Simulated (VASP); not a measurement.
# As (P6_3/mmc) in VASP: single point with PBEsol

Aim: the single point of As with PBEsol.

Everything below comes from runs of VASP 6.6.1. Logs are shortened: lines on timing, memory, paths and dates and some standing lists are left out, and cuts for length are marked.

### 1 The cell of the first run

Symmetry: P6_3/mmc, No. 194, hexagonal system. The conventional cell has a = 2.931 Å, b = 2.931 Å, c = 4.892 Å, α = 90.00°, β = 90.00°, γ = 120.00°. Within 3.9 Å of As (site symmetry -6m2) lie 12 As at 2.93 to 2.97 Å.

This isn't the form of As at room conditions, which is rhombohedral.

### 2 Single point, PBEsol

Contents of INCAR:

```
SYSTEM = As
PREC     = Accurate       ! precision mode
ENCUT    = 500            ! plane-wave cutoff, eV
EDIFF    = 1E-6           ! SCF threshold, eV
ISMEAR   = -1             ! smearing method
SIGMA    = 0.1            ! smearing width, eV
LREAL    = .False.        ! projectors in reciprocal space
LASPH    = .True.         ! aspherical terms in the spheres
NELM     = 120            ! most SCF steps
ALGO     = Normal         ! electronic algorithm
ISIF     = 2              ! what is computed and relaxed
LWAVE    = .False.        ! write WAVECAR
LCHARG   = .False.        ! write CHGCAR
GGA      = PS             ! functional
NBANDS   = 12             ! bands
GGA_COMPAT= .False.
```

Contents of KPOINTS:

```
regular mesh
0
Gamma
  15 15 8
  0 0 0
```

Contents of POSCAR:

```
As
1.0
    2.9307438387      0.0000000000      0.0000000000
   -1.4653719193      2.5380986163      0.0000000000
    0.0000000000      0.0000000000      4.8920621703
As
2
Direct
    0.3333333333      0.6666666667      0.2500000000
    0.6666666667      0.3333333333      0.7500000000
```

Potentials or basis: VASP PAW PBE potentials, release 64 (As).

Command:

```console
$ cat potpaw_PBE.64/As/POTCAR > POTCAR
$ mpirun -np 1 vasp_std > vasp.out
```

OUTCAR:

```text
SYSTEM = As
   PREC = Accurate
   ENCUT = 500
   EDIFF = 1E-6
   ISMEAR = -1
   LREAL = .False.
   LASPH = .True.
   NELM = 120
   ISIF = 2
   GGA = PS

 ion  position               nearest neighbor table
   1  0.333  0.667  0.250-
   2  0.667  0.333  0.750-

  LATTYP: Found a hexagonal cell.
 ALAT       =     2.9307438387
 C/A-ratio  =     1.6692220267

  Lattice vectors:

 A1 = (   2.9307438387,   0.0000000000,   0.0000000000)
 A2 = (  -1.4653719193,   2.5380986163,   0.0000000000)
 A3 = (   0.0000000000,   0.0000000000,   4.8920621703)

Analysis of symmetry for initial positions (statically):
=====================================================================
 Subroutine PRICEL returns:
 Original cell was already a primitive cell.

 Routine SETGRP: Setting up the symmetry group for a
 hexagonal supercell.

 Subroutine GETGRP returns: Found 24 space group operations
 (whereof 12 operations were pure point group operations)
 out of a pool of 24 trial point group operations.

The static configuration has the point symmetry D_3d.
 The point group associated with its full space group is D_6h.

Analysis of symmetry for dynamics (positions and initial velocities):
=====================================================================
 Subroutine PRICEL returns:
 Original cell was already a primitive cell.

 Routine SETGRP: Setting up the symmetry group for a
 hexagonal supercell.

 Subroutine GETGRP returns: Found 24 space group operations
 (whereof 12 operations were pure point group operations)
 out of a pool of 24 trial point group operations.

The dynamic configuration has the point symmetry D_3d.
 The point group associated with its full space group is D_6h.

 Subroutine INISYM returns: Found 24 space group operations
 (whereof 12 operations are pure point group operations),
 and found     1 'primitive' translations

----------------------------------------------------------------------------------------

                                     Primitive cell

  volume of cell :      36.3897

  direct lattice vectors                    reciprocal lattice vectors
     2.930743839  0.000000000  0.000000000     0.341210305  0.196997862  0.000000000
    -1.465371919  2.538098616  0.000000000     0.000000000  0.393995723  0.000000000
     0.000000000  0.000000000  4.892062170     0.000000000  0.000000000  0.204412774

  length of vectors
     2.930743839  2.930743839  4.892062170     0.393995723  0.393995723  0.204412774

  position of ions in fractional coordinates (direct lattice)
     0.333333333  0.666666667  0.250000000
     0.666666667  0.333333333  0.750000000

  ion indices of the primitive-cell ions
   primitive index   ion index
                 1           1
                 2           2

----------------------------------------------------------------------------------------

 KPOINTS: regular mesh

Automatic generation of k-mesh.
 Grid dimensions read from file:
 generate k-points for:   15   15    8

 Generating k-lattice:

  Cartesian coordinates                     Fractional coordinates (reciprocal lattice)
     0.022747354  0.013133191  0.000000000     0.066666667 -0.000000000  0.000000000
     0.000000000  0.026266382  0.000000000     0.000000000  0.066666667  0.000000000
     0.000000000  0.000000000  0.025551597     0.000000000  0.000000000  0.125000000

  Length of vectors
     0.026266382  0.026266382  0.025551597

  Shift w.r.t. Gamma in fractional coordinates (k-lattice)
     0.000000000  0.000000000  0.000000000

 Subroutine IBZKPT returns following result:
 ===========================================

 Found    135 irreducible k-points:

 Following reciprocal coordinates:
            Coordinates               Weight
  0.000000  0.000000  0.000000      1.000000
  0.066667  0.000000  0.000000      6.000000
  0.133333  0.000000  0.000000      6.000000
  0.200000  0.000000  0.000000      6.000000
  0.266667  0.000000  0.000000      6.000000
  0.333333  0.000000  0.000000      6.000000
[... 16 lines left out ...]
  0.333333  0.200000  0.000000     12.000000
  0.400000  0.200000  0.000000      6.000000
 [... further k-points ...]
   k-points           NKPTS =    135   k-points in BZ     NKDIM =    135   number of bands    NBANDS=     12
   number of dos      NEDOS =    301   number of ions     NIONS =      2
   total plane-waves  NPLWV =  20736
   dimension x,y,z NGX =    24 NGY =   24 NGZ =   36
   dimension x,y,z NGXF=    48 NGYF=   48 NGZF=   72
   ions per type =               2
   NGX,Y,Z   is equivalent  to a cutoff of  13.61, 13.61, 12.23 a.u.
   NGXF,Y,Z  is equivalent  to a cutoff of  27.23, 27.23, 24.47 a.u.
 SYSTEM =  As
   PREC   = accura    normal or accurate (medium, high low for compatibility)
   ISTART =      0    job   : 0-new  1-cont  2-samecut
   ICHARG =      2    charge: 1-file 2-atom 10-const
   ISPIN  =      1    spin polarized calculation?
   LNONCOLLINEAR =      F non collinear calculations
   LSORBIT =      F    spin-orbit coupling
   LASPH  =      T    aspherical Exc in radial PAW
   ENCUT  =  500.0 eV  36.75 Ry    6.06 a.u.   5.34  5.34  8.92*2*pi/ulx,y,z
   NELM   =    120;   NELMIN=  2; NELMDL= -5     # of ELM steps
   EDIFF  = 0.1E-05   stopping-criterion for ELM
   LREAL  =      F    real-space projection
   EDIFFG = 0.1E-04   stopping-criterion for IOM
   NSW    =      0    number of steps for IOM
   IBRION =     -1    ionic relax: 0-MD 1-quasi-New 2-CG
   NFREE  =      0    steps in history (QN), initial steepest desc. (CG)
   ISIF   =      2    stress and relaxation
   ISYM   =      2    0-nonsym 1-usesym 2-fastsym
   POTIM  = 0.5000    time-step for ionic-motion
   TEBEG  =    0.0;   TEEND  =   0.0 temperature during run
   PSTRESS=    0.0 pullay stress
   NELECT =      10.0000    total number of electrons
   NUPDOWN=      -1.0000    fix difference up-down
   EMIN   =  10.00;   EMAX   =-10.00  energy-range for DOS
   EFERMI =   0.00;   METHOD = LEGACY
   ISMEAR =    -1;   SIGMA  =   0.10  broadening in eV -4-tet -1-fermi 0-gaus
   EFERMI_NEDOS =   21; number of points for ismear=-14 and -15
   IALGO  =     38    algorithm
   IMIX   =      4    mixing-type and parameters
     AMIX     =   0.40;   BMIX     =  1.00
     AMIX_MAG =   1.60;   BMIX_MAG =  1.00
  volume/ion in A,a.u.               =      18.19       122.78
  Fermi-wavevector in a.u.,A,eV,Ry     =   1.064344  2.011319 15.413066  1.132828
  Thomas-Fermi vector in A             =   2.199859
   LORBIT       =      0    0 simple, 1 ext, 2 COOP (PROOUT), +10 PAW based schemes
   GGA     = PS    functional components
   LHFCALC =     F    Hartree Fock is set to
   AEXX    =    0.0000 exact exchange contribution
   IVDW    =     0    specifies the selected vdW correction
   LEPSILON=     F    determine dielectric tensor
   LRPA    =     F    only Hartree local field effects (RPA)
 non-spin polarized calculation
  energy-cutoff  :      500.00
  volume of cell :       36.39
 maximum number of plane-waves:       942
 NGX is ok and might be reduce to    24

 number of electron      10.0000000 magnetization

 Free energy of the ion-electron system (eV)
  ---------------------------------------------------
  ext. energy  EPLUGINS =         0.00000000
  ---------------------------------------------------
  free energy    TOTEN  =        -9.36955141 eV

  energy without entropy =       -9.33626752  energy(sigma->0) =       -9.35290946

 E-fermi :   7.0072     XC(G=0): -11.0669

 val. band max:        6.9754348952   @ k =   0.4000   0.1333   0.0000
 cond. band min:       7.0130033392   @ k =   0.4000   0.0667   0.3750
 fundamental gap:      0.0375684440
 Fermi energy:         7.0071763613

 k-point     1 :       0.0000    0.0000    0.0000
  band No.  band energies     occupation
      1      -8.6297      2.00000
      2      -4.1553      2.00000
      3      -0.2174      2.00000
      4      11.4483      0.00000
      5      11.4483      0.00000
      6      12.7974      0.00000
      7      13.1096      0.00000
      8      13.1096      0.00000
      9      16.9863      0.00000
     10      18.6049      0.00000
     11      19.5086      0.00000
     12      19.5086      0.00000

 k-point     2 :       0.0667    0.0000    0.0000
  band No.  band energies     occupation
      1      -8.5311      2.00000
      2      -4.0659      2.00000
      3      -0.1168      2.00000
      4      10.4636      0.00000
      5      11.0829      0.00000
      6      12.6118      0.00000
      7      12.7377      0.00000
      8      13.1624      0.00000
      9      17.4316      0.00000
     10      18.3115      0.00000
     11      19.4029      0.00000
     12      19.6742      0.00000

 k-point     3 :       0.1333    0.0000    0.0000
  band No.  band energies     occupation
      1      -8.2360      2.00000
      2      -3.8009      2.00000
      3       0.1836      2.00000
      4       8.5010      0.00000
      5      10.3372      0.00000
      6      11.3245      0.00000
      7      12.4975      0.00000
      8      13.0401      0.00000
      9      16.3752      0.00000
     10      19.2415      0.00000
     11      19.3926      0.00000
     12      19.7805      0.00000
[... 286 lines left out ...]
 k-point    23 :       0.3333    0.2000    0.0000
  band No.  band energies     occupation
      1      -4.1285      2.00000
      2      -1.8220      2.00000
      3       1.9665      2.00000
      4       3.5454      2.00000
      5       4.3088      2.00000
      6       5.1412      2.00000
      7       7.4718      0.01902
      8       7.7785      0.00089
      9      12.7479      0.00000
     10      17.8054      0.00000
     11      20.6184      0.00000
     12      21.7487      0.00000

 k-point    24 :       0.4000    0.2000    0.0000
  band No.  band energies     occupation
      1      -3.4733      2.00000
      2      -2.2465      2.00000
      3       1.8872      2.00000
      4       3.7138      2.00000
      5       4.3750      2.00000
      6       4.9250      2.00000
      7       6.7866      1.80147
      8       7.6617      0.00287
      9      12.5580      0.00000
     10      17.7231      0.00000
     11      21.0581      0.00000
     12      22.0022      0.00000

 [... further k-points ...]
[... 5 lines left out ...]
  --------------------------------------------------------------------------------------
  -------------------------------------------------------------------------------------
  Total        0.2976582      0.2976582      0.2922124      0.0000000      0.0000000      0.0000000
  in kB       13.1053941     13.1053941     12.8656252      0.0000000      0.0000000      0.0000000
  external PRESSURE =      13.0254711 kB  Pullay stress =       0.0000000 kB

 VOLUME and BASIS-vectors are now :
 -----------------------------------------------------------------------------
  energy-cutoff  :      500.00
  volume of cell :       36.39
      direct lattice vectors                 reciprocal lattice vectors
     2.930743839  0.000000000  0.000000000     0.341210305  0.196997862  0.000000000
    -1.465371919  2.538098616  0.000000000     0.000000000  0.393995723  0.000000000
     0.000000000  0.000000000  4.892062170     0.000000000  0.000000000  0.204412774

 POSITION                                       TOTAL-FORCE (eV/Angst)
 -----------------------------------------------------------------------------------
     -0.00000      1.69207      1.22302        -0.000000     -0.000000      0.000000
      1.46537      0.84603      3.66905         0.000000      0.000000      0.000000
 -----------------------------------------------------------------------------------
    total drift:                               -0.000000      0.000000     -0.000000

  FREE ENERGIE OF THE ION-ELECTRON SYSTEM (eV)
  ---------------------------------------------------
  free  energy   TOTEN  =        -9.3695514061 eV

  energy  without entropy=       -9.3362675198  energy(sigma->0) =       -9.35290946
```

Run time: 41 s. Hardware: 1 thread of Intel Xeon 8481C, shared host; peak memory 0.18 GiB.

Results:

```
Free energy            : -9.3696 eV
Pressure               : 1.3 GPa
Band gap on the k mesh : zero (bands 5 and 6 overlap by 9.35 eV)
```

Caveat: the PAW data sets were made with another functional, which shifts forces and pressure a little.

The gap in the log of VASP goes by the Fermi energy; the results here count the filled bands.